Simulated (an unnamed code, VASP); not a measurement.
Two plane-wave programs on CdSe

The input INCAR:

```
SYSTEM = CdSe
  ALGO = Normal
  EDIFF = 1E-7
  ENCUT = 520
  GGA = PE
  GGA_COMPAT = .False.
  ISIF = 2
  ISMEAR = -1
  LASPH = .True.
  LCHARG = .False.
  LNONCOLLINEAR = .True.
  LORBIT = 11
  LORBMOM = .True.
  LREAL = .False.
  LSORBIT = .True.
  LWAVE = .False.
  MAGMOM = 0 0 0 0 0 0
  NBANDS = 30
  NELM = 150
  PREC = Accurate
  SIGMA = 0.05
```

KPOINTS

```
k-points
0
Gamma
  8 8 8
  0 0 0
```

The input POSCAR:

```
CdSe
1.0
    0.0000000000      3.0075950161      3.0075950161
    3.0075950161      0.0000000000      3.0075950161
    3.0075950161      3.0075950161      0.0000000000
Cd Se
1 1
Direct
    0.0000000000      0.0000000000      0.0000000000
    0.2500000000      0.2500000000      0.2500000000
```

File input.yaml:

```yaml
crystal:
  lattice:
    - [0.0, 3.0075950161, 3.0075950161]
    - [3.0075950161, 0.0, 3.0075950161]
    - [3.0075950161, 3.0075950161, 0.0]
  atoms:
    - { symbol: Cd, position: [0.0, 0.0, 0.0] }
    - { symbol: Se, position: [0.25, 0.25, 0.25] }
hamiltonian:
  xc: pbe
  pseudopotentials: { kind: paw_fr }
magnetization:
  noncollinear: true
  spin_orbit: true
kpoints:
  mp_grid: { grid: [8, 8, 8] }
scf:
  occupations: { method: fermi_dirac, width: 0.05 }
output:
  forces: true
  stress: true
  eigenvalues: true
```

Alike in both runs: task single point; functional PBE; k mesh 8 × 8 × 8; occupations fermi-dirac, width 0.05 eV; non-collinear spin, spin-orbit coupling.

```csv
,VASP,unnamed code
version,VASP 6.6.1,unnamed code
potentials or method,"VASP PAW PBE potentials, release 64 (Cd, Se)",unnamed-code PAW
plane-wave cutoff (eV),520,420
valence electrons in the cell,18,36
```

The unnamed code gave:

```
pressure (GPa) : 4.9
```

Problem. What did VASP give for the same quantities?

Solution. Pressure (GPa): 5.3.

With one functional, cell and mesh, what is left measures potentials, basis and numerics. VASP's potentials hold 18 valence electrons a cell and the unnamed code's 36, so a difference there can come from the potentials and not from the codes.

Time and hardware:

- unnamed code: 3.2 s of wall time on 2 threads of an Intel Xeon 6975P-C (Granite Rapids), started by `dft run input.yaml --threads 2 --pin off --max-ram 5120MiB --backend cpu --events-out ev --progress --plain --runs-dir out`.

Each time is that of a single run on a host shared with other jobs, which can slow it. A run may also have computed things that aren't shown. The unnamed code was a development build. These times show the scale of the cost.
